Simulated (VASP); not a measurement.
# H2CNO (C2H4N2O2) (P2_1/c) in VASP: single point with r2SCAN

Aim: the single point of H2CNO (C2H4N2O2) with r2SCAN.

Everything below comes from runs of VASP 6.6.1. Logs are shortened: lines on timing, memory, paths and dates and some standing lists are left out, and cuts for length are marked.

**1. The cell of the first run**

Symmetry: P2_1/c, No. 14, monoclinic system. The conventional cell has a = 3.514 Å, b = 6.239 Å, c = 8.977 Å, α = 90.00°, β = 112.69°, γ = 90.00°. Within 1.4 Å of H (site symmetry 1) lie 1 N at 1.04 Å. H (site symmetry 1) has 1 C at 1.10 Å within 1.5 Å. C (site symmetry 1) has 1 H at 1.10 Å and 1 O at 1.24 Å and 1 N at 1.33 Å within 1.5 Å. Within 1.4 Å of N (site symmetry 1) lie 1 H at 1.04 Å and 1 C at 1.33 Å and 1 N at 1.37 Å. Within 1.7 Å of O (site symmetry 1) lie 1 C at 1.24 Å.

**2. Single point, r2SCAN**

The input, POSCAR:

```
H2CNO
1.0
    3.5140769341      0.0000000000     -0.0130223301
    0.0000000000      6.2392046042      0.0000000000
   -3.4326149884      0.0000000000      8.2946491663
H C N O
8 4 4 4
Direct
    0.7103305255      0.8328797294      0.9007961904
    0.2896694745      0.3328797294      0.5992038096
    0.2896694745      0.1671202706      0.0992038096
    0.7103305255      0.6671202706      0.4007961904
    0.9823325933      0.6195742424      0.1267233013
    0.0176674067      0.1195742424      0.3732766987
    0.0176674067      0.3804257576      0.8732766987
    0.9823325933      0.8804257576      0.6267233013
    0.1105191080      0.7815356825      0.1375188447
    0.8894808920      0.2815356825      0.3624811553
    0.8894808920      0.2184643175      0.8624811553
    0.1105191080      0.7184643175      0.6375188447
    0.9361984646      0.8967226124      0.0033914731
    0.0638015354      0.3967226124      0.4966085269
    0.0638015354      0.1032773876      0.9966085269
    0.9361984646      0.6032773876      0.5033914731
    0.3873796067      0.8500603104      0.2615116072
    0.6126203933      0.3500603104      0.2384883928
    0.6126203933      0.1499396896      0.7384883928
    0.3873796067      0.6499396896      0.7615116072
```

The input, INCAR.step1:

```
SYSTEM = H2CNO
PREC = Accurate ; ENCUT = 520
ISMEAR = 0 ; SIGMA = 0.02
LREAL = Auto ; LASPH = .True.
NELM = 100 ; NBANDS = 50
GGA = PE ; ALGO = Normal
EDIFF = 1E-4 ; LWAVE = .True.
LCHARG = .False.
```

The input, INCAR.step2:

```
SYSTEM = H2CNO
PREC = Accurate ; ENCUT = 520
EDIFF = 1E-6 ; ISMEAR = 0
SIGMA = 0.02 ; LREAL = Auto
LASPH = .True. ; NELM = 100
ALGO = Normal ; ISIF = 2
LWAVE = .False. ; LCHARG = .False.
METAGGA = R2SCAN ; LMIXTAU = .True.
NBANDS = 50 ; ISTART = 1
```

The input, KPOINTS:

```
Automatic mesh
0
Gamma
  6 4 4
  0 0 0
```

Potentials or basis: VASP PAW PBE potentials, release 64 (H, C, N, O).

Run with:

```
$ cat potpaw_PBE.64/H/POTCAR potpaw_PBE.64/C/POTCAR potpaw_PBE.64/N/POTCAR potpaw_PBE.64/O/POTCAR > POTCAR
$ cp INCAR.step1 INCAR
$ mpirun -np 1 vasp_std > vasp.out
$ cp INCAR.step2 INCAR
$ mpirun -np 1 vasp_std > vasp.out
```

OUTCAR:

```text
SYSTEM = H2CNO
   PREC = Accurate
   ENCUT = 520
   EDIFF = 1E-6
   ISMEAR = 0
   LREAL = Auto
   LASPH = .True.
   NELM = 100
   ISIF = 2
   METAGGA = R2SCAN
   ISTART = 1

 ion  position               nearest neighbor table
   1  0.710  0.833  0.901-  13 1.04
   2  0.290  0.333  0.599-  14 1.04
   3  0.290  0.167  0.099-  15 1.04
   4  0.710  0.667  0.401-  16 1.04
   5  0.982  0.620  0.127-   9 1.10
   6  0.018  0.120  0.373-  10 1.10
   7  0.018  0.380  0.873-  11 1.10
   8  0.982  0.880  0.627-  12 1.10
   9  0.111  0.782  0.138-   5 1.10  17 1.24  13 1.33
  10  0.889  0.282  0.362-   6 1.10  18 1.24  14 1.33
  11  0.889  0.218  0.862-   7 1.10  19 1.24  15 1.33
  12  0.111  0.718  0.638-   8 1.10  20 1.24  16 1.33
  13  0.936  0.897  0.003-   1 1.04   9 1.33  15 1.37
  14  0.064  0.397  0.497-   2 1.04  10 1.33  16 1.37
  15  0.064  0.103  0.997-   3 1.04  11 1.33  13 1.37
  16  0.936  0.603  0.503-   4 1.04  12 1.33  14 1.37
  17  0.387  0.850  0.262-   9 1.24
  18  0.613  0.350  0.238-  10 1.24
  19  0.613  0.150  0.738-  11 1.24
  20  0.387  0.650  0.762-  12 1.24

  LATTYP: Found a simple monoclinic cell.
 ALAT       =     3.5141010628
 B/A-ratio  =     1.7754767130
 C/A-ratio  =     2.3567983183
 COS(beta)  =    -0.0061303667

  Lattice vectors:

 A1 = (   3.5140769341,   0.0000000000,  -0.0130223301)
 A2 = (   0.0000000000,  -6.2392046042,   0.0000000000)
 A3 = (  -0.0814619457,   0.0000000000,  -8.2816268362)

Analysis of symmetry for initial positions (statically):
=====================================================================
 Subroutine PRICEL returns:
 Original cell was already a primitive cell.

 Routine SETGRP: Setting up the symmetry group for a
 simple monoclinic supercell.

 Subroutine GETGRP returns: Found  4 space group operations
 (whereof  2 operations were pure point group operations)
 out of a pool of  4 trial point group operations.

The static configuration has the point symmetry S_2 .
 The point group associated with its full space group is C_2h.

Analysis of symmetry for dynamics (positions and initial velocities):
=====================================================================
 Subroutine PRICEL returns:
 Original cell was already a primitive cell.

 Routine SETGRP: Setting up the symmetry group for a
 simple monoclinic supercell.

 Subroutine GETGRP returns: Found  4 space group operations
 (whereof  2 operations were pure point group operations)
 out of a pool of  4 trial point group operations.

The dynamic configuration has the point symmetry S_2 .
 The point group associated with its full space group is C_2h.

 Subroutine INISYM returns: Found  4 space group operations
 (whereof  2 operations are pure point group operations),
 and found     1 'primitive' translations

----------------------------------------------------------------------------------------

                                     Primitive cell

  volume of cell :     181.5817

  direct lattice vectors                    reciprocal lattice vectors
     3.514076934  0.000000000 -0.013022330     0.285006830  0.000000000  0.117945762
     0.000000000  6.239204604  0.000000000     0.000000000  0.160276840  0.000000000
    -3.432614988  0.000000000  8.294649166     0.000447451  0.000000000  0.120744821

  length of vectors
     3.514101063  6.239204604  8.976861949     0.308447882  0.160276840  0.120745650

  position of ions in fractional coordinates (direct lattice)
     0.710330525  0.832879729  0.900796190
     0.289669475  0.332879729  0.599203810
     0.289669475  0.167120271  0.099203810
     0.710330525  0.667120271  0.400796190
     0.982332593  0.619574242  0.126723301
     0.017667407  0.119574242  0.373276699
[... 12 lines left out ...]
     0.612620393  0.149939690  0.738488393
     0.387379607  0.649939690  0.761511607

  ion indices of the primitive-cell ions
   primitive index   ion index
                 1           1
                 2           2
                 3           3
                 4           4
                 5           5
                 6           6
[... 12 lines left out ...]
                19          19
                20          20

----------------------------------------------------------------------------------------

 KPOINTS: Automatic mesh

Automatic generation of k-mesh.
 Grid dimensions read from file:
 generate k-points for:    6    4    4

 Generating k-lattice:

  Cartesian coordinates                     Fractional coordinates (reciprocal lattice)
     0.047501138  0.000000000  0.019657627     0.166666667  0.000000000  0.000000000
     0.000000000  0.040069210  0.000000000     0.000000000  0.250000000  0.000000000
     0.000111863  0.000000000  0.030186205     0.000000000  0.000000000  0.250000000

  Length of vectors
     0.051407980  0.040069210  0.030186413

  Shift w.r.t. Gamma in fractional coordinates (k-lattice)
     0.000000000  0.000000000  0.000000000

 Subroutine IBZKPT returns following result:
 ===========================================

 Found     42 irreducible k-points:

 Following reciprocal coordinates:
            Coordinates               Weight
  0.000000  0.000000  0.000000      1.000000
  0.166667  0.000000  0.000000      2.000000
  0.333333  0.000000  0.000000      2.000000
  0.500000  0.000000  0.000000      1.000000
  0.000000  0.250000  0.000000      2.000000
  0.166667  0.250000  0.000000      4.000000
[... 16 lines left out ...]
 -0.333333  0.250000  0.250000      4.000000
 -0.166667  0.250000  0.250000      4.000000
 [... further k-points ...]
   k-points           NKPTS =     42   k-points in BZ     NKDIM =     42   number of bands    NBANDS=     50
   number of dos      NEDOS =    301   number of ions     NIONS =     20
   total plane-waves  NPLWV =  94080
   dimension x,y,z NGX =    28 NGY =   48 NGZ =   70
   dimension x,y,z NGXF=    56 NGYF=   96 NGZF=  140
   ions per type =               8   4   4   4
   NGX,Y,Z   is equivalent  to a cutoff of  13.25, 12.79, 12.96 a.u.
   NGXF,Y,Z  is equivalent  to a cutoff of  26.49, 25.58, 25.93 a.u.
 SYSTEM =  H2CNO
   PREC   = accura    normal or accurate (medium, high low for compatibility)
   ISTART =      1    job   : 0-new  1-cont  2-samecut
   ICHARG =      0    charge: 1-file 2-atom 10-const
   ISPIN  =      1    spin polarized calculation?
   LNONCOLLINEAR =      F non collinear calculations
   LSORBIT =      F    spin-orbit coupling
   LASPH  =      T    aspherical Exc in radial PAW
   ENCUT  =  520.0 eV  38.22 Ry    6.18 a.u.   6.53 11.60 16.69*2*pi/ulx,y,z
   NELM   =    100;   NELMIN=  2; NELMDL=  0     # of ELM steps
   EDIFF  = 0.1E-05   stopping-criterion for ELM
   LREAL  =      T    real-space projection
   EDIFFG = 0.1E-04   stopping-criterion for IOM
   NSW    =      0    number of steps for IOM
   IBRION =     -1    ionic relax: 0-MD 1-quasi-New 2-CG
   NFREE  =      0    steps in history (QN), initial steepest desc. (CG)
   ISIF   =      2    stress and relaxation
   ISYM   =      2    0-nonsym 1-usesym 2-fastsym
   POTIM  = 0.5000    time-step for ionic-motion
   TEBEG  =    0.0;   TEEND  =   0.0 temperature during run
   PSTRESS=    0.0 pullay stress
   NELECT =      68.0000    total number of electrons
   NUPDOWN=      -1.0000    fix difference up-down
   EMIN   =  10.00;   EMAX   =-10.00  energy-range for DOS
   EFERMI =   0.00;   METHOD = LEGACY
   ISMEAR =     0;   SIGMA  =   0.02  broadening in eV -4-tet -1-fermi 0-gaus
   EFERMI_NEDOS =   21; number of points for ismear=-14 and -15
   IALGO  =     38    algorithm
   IMIX   =      4    mixing-type and parameters
     AMIX     =   0.40;   BMIX     =  1.00
     AMIX_MAG =   1.60;   BMIX_MAG =  1.00
  volume/ion in A,a.u.               =       9.08        61.27
  Fermi-wavevector in a.u.,A,eV,Ry     =   1.180014  2.229903 18.945200  1.392433
  Thomas-Fermi vector in A             =   2.316314
   LORBIT       =      0    0 simple, 1 ext, 2 COOP (PROOUT), +10 PAW based schemes
   METAGGA = R2SCAN    functional components
   LHFCALC =     F    Hartree Fock is set to
   AEXX    =    0.0000 exact exchange contribution
   IVDW    =     0    specifies the selected vdW correction
   LEPSILON=     F    determine dielectric tensor
   LRPA    =     F    only Hartree local field effects (RPA)
 non-spin polarized calculation
 Gauss-broadening in eV      SIGMA  =   0.02
  energy-cutoff  :      520.00
  volume of cell :      181.58
 maximum number of plane-waves:      4937
 NGX is ok and might be reduce to    28
   NGX = 13   NGY = 23   NGZ = 33

 number of electron      67.9999980 magnetization

 Free energy of the ion-electron system (eV)
  ---------------------------------------------------
  ext. energy  EPLUGINS =         0.00000000
  ---------------------------------------------------
  free energy    TOTEN  =      -136.36611168 eV

  energy without entropy =     -136.36611168  energy(sigma->0) =     -136.36611168

 E-fermi :  -0.1541     XC(G=0):  -9.0592

 val. band max:       -0.3146760550   @ k =   0.5000   0.0000   0.0000
 cond. band min:       3.6096014446   @ k =   0.5000   0.0000   0.0000
 fundamental gap:      3.9242774996
 Fermi energy:        -0.1541356299

 k-point     1 :       0.0000    0.0000    0.0000
  band No.  band energies     occupation
      1     -23.3362      2.00000
      2     -23.0829      2.00000
      3     -22.3327      2.00000
      4     -22.2635      2.00000
      5     -21.0850      2.00000
      6     -20.8250      2.00000
[... 38 lines left out ...]
     45       9.2091      0.00000
     46       9.7212      0.00000

 k-point     2 :       0.1667    0.0000    0.0000
  band No.  band energies     occupation
      1     -23.2671      2.00000
      2     -23.1157      2.00000
      3     -22.2932      2.00000
      4     -22.2485      2.00000
      5     -21.0175      2.00000
      6     -20.8696      2.00000
[... 1070 lines left out ...]
 k-point    24 :      -0.1667    0.2500    0.2500
  band No.  band energies     occupation
      1     -23.2694      2.00000
      2     -23.1039      2.00000
      3     -22.2981      2.00000
      4     -22.2537      2.00000
      5     -21.0312      2.00000
      6     -20.8575      2.00000
[... 38 lines left out ...]
     45       9.1918      0.00000
     46       9.9184      0.00000

 [... further k-points ...]

 [bands above 46 left out]

------------------------ aborting loop because EDIFF is reached ----------------------------------------

  FORCE on cell =-STRESS in cart. coord.  units (eV):
  Direction    XX          YY          ZZ          XY          YZ          ZX
  --------------------------------------------------------------------------------------
  -------------------------------------------------------------------------------------
  Total        0.2014156      0.4771681      1.8761012      0.0000000      0.0000000      1.0264317
  in kB        1.7771815      4.2102707     16.5536913      0.0000000      0.0000000      9.0566723
  external PRESSURE =       7.5137145 kB  Pullay stress =       0.0000000 kB

 VOLUME and BASIS-vectors are now :
 -----------------------------------------------------------------------------
  energy-cutoff  :      520.00
  volume of cell :      181.58
      direct lattice vectors                 reciprocal lattice vectors
     3.514076934  0.000000000 -0.013022330     0.285006830  0.000000000  0.117945762
     0.000000000  6.239204604  0.000000000     0.000000000  0.160276840  0.000000000
    -3.432614988  0.000000000  8.294649166     0.000447451  0.000000000  0.120744821

 POSITION                                       TOTAL-FORCE (eV/Angst)
 -----------------------------------------------------------------------------------
     -0.59593      5.19651      7.46254        -0.023441     -0.037762     -0.035257
     -1.03892      2.07690      4.96641         0.023441     -0.037762      0.035257
      0.67739      1.04270      0.81909         0.023441      0.037762      0.035257
      1.12038      4.16230      3.31521        -0.023441      0.037762     -0.035257
      3.01700      3.86565      1.03833        -0.013223     -0.039367     -0.000926
     -1.21923      0.74605      3.09597         0.013223     -0.039367      0.000926
[... 12 lines left out ...]
     -0.38215      0.93550      6.11752        -0.240356     -0.154145     -0.444069
     -1.25269      4.05511      6.31143         0.240356     -0.154145      0.444069
 -----------------------------------------------------------------------------------
    total drift:                                0.000000     -0.000000      0.000000

  FREE ENERGIE OF THE ION-ELECTRON SYSTEM (eV)
  ---------------------------------------------------
  free  energy   TOTEN  =      -136.3661116817 eV

  energy  without entropy=     -136.3661116817  energy(sigma->0) =     -136.36611168
```

Wall time 13 min (1 thread of Intel Xeon 6975P-C (Granite Rapids), shared host); peak memory 0.45 GiB.

What came out:

```
Free energy            : -136.3661 eV
Pressure               : 0.8 GPa
Largest force          : 0.528 eV/Å
Band gap on the k mesh : 3.92 eV, direct
```

Forces in eV/Å, atoms in the order of the input:
```
H   -0.023 -0.038 -0.035
H    0.023 -0.038  0.035
H    0.023  0.038  0.035
H   -0.023  0.038 -0.035
H   -0.013 -0.039 -0.001
H    0.013 -0.039  0.001
H    0.013  0.039  0.001
H   -0.013  0.039 -0.001
C   -0.209 -0.196 -0.342
C    0.209 -0.196  0.342
C    0.209  0.196  0.342
C   -0.209  0.196 -0.342
N   -0.021  0.001 -0.059
N    0.021  0.001  0.059
N    0.021 -0.001  0.059
N   -0.021 -0.001 -0.059
O    0.240  0.154  0.444
O   -0.240  0.154 -0.444
O   -0.240 -0.154 -0.444
O    0.240 -0.154  0.444
```

Caveat: the PAW data sets were made with another functional, which shifts forces and pressure a little. A k mesh can miss the band edges.
